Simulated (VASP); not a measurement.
Wanted: the native input for a VASP 6.6.1 run.

```yaml
Task: single point
Functional: HSE06
Potentials_or_basis: VASP PAW PBE potentials, release 64 (Cs_sv, Cl)
Cutoff: 400 eV
k_mesh: 4 × 4 × 4
Occupations: fermi-dirac, width 0.05 eV
Spin: no spin polarisation
Dipole_correction: no
Grid_for_exact_exchange_PRECFOCK: Normal
Further_INCAR_settings: ALGO = Normal; EDIFF = 1e-06; NBANDS = 15
Share_of_exact_exchange: 0.25
Screening_parameter: 0.2079 1/Å
```

CsCl (CsCl type):

```
CELL_PARAMETERS angstrom
4.08487 0.00000 0.00000
0.00000 4.08487 0.00000
0.00000 0.00000 4.08487
ATOMIC_POSITIONS crystal
Cs 0.00000 0.00000 0.00000
Cl 0.50000 0.50000 0.50000
```

One way to write it, as run:

POSCAR

```
CsCl
1.0
    4.0848730701      0.0000000000      0.0000000000
    0.0000000000      4.0848730701      0.0000000000
    0.0000000000      0.0000000000      4.0848730701
Cs Cl
1 1
Direct
    0.0000000000      0.0000000000      0.0000000000
    0.5000000000      0.5000000000      0.5000000000
```

INCAR.step1

```
  PREC = Accurate
  ENCUT = 400
  EDIFF = 1E-5
  ISMEAR = -1
  SIGMA = 0.05
  LREAL = F
  LASPH = T
  NELM = 120
  ALGO = Normal
  ISIF = 2
  LWAVE = T
  GGA = PE
  NBANDS = 15
  GGA_COMPAT = F
```

INCAR.step2

```
  PREC = Accurate
  ENCUT = 400
  EDIFF = 1E-6
  ISMEAR = -1
  SIGMA = 0.05
  LREAL = F
  LASPH = T
  NELM = 120
  ALGO = Normal
  ISIF = 2
  LWAVE = F
  LCHARG = T
  GGA = PE
  LHFCALC = T
  HFSCREEN = 0.2079
  PRECFOCK = Normal
  LELF = T
  LVHAR = T
  ISTART = 1
  NBANDS = 15
  GGA_COMPAT = F
```

KPOINTS

```
Automatic mesh
0
Gamma
  4 4 4
```

Potentials or basis: VASP PAW PBE potentials, release 64 (Cs_sv, Cl).

Run with:

```sh
$ cat potpaw_PBE.64/Cs_sv/POTCAR potpaw_PBE.64/Cl/POTCAR > POTCAR
$ cp INCAR.step1 INCAR
$ mpirun -np 1 vasp_std > vasp.out
$ cp INCAR.step2 INCAR
$ mpirun -np 1 vasp_std > vasp.out
```

It gave:

```json
{
 "Pressure": "1.2 GPa",
 "Band gap on the k mesh": "6.65 eV"
}
```

Caveat: the PAW data sets were made with another functional, which shifts forces and pressure a little; spin-orbit coupling is left out, which moves the levels of the heavy elements.

It took 7.4 min on 1 thread of Oxide Virtual Turin-like Processor (shared host), peak memory 0.22 GiB.
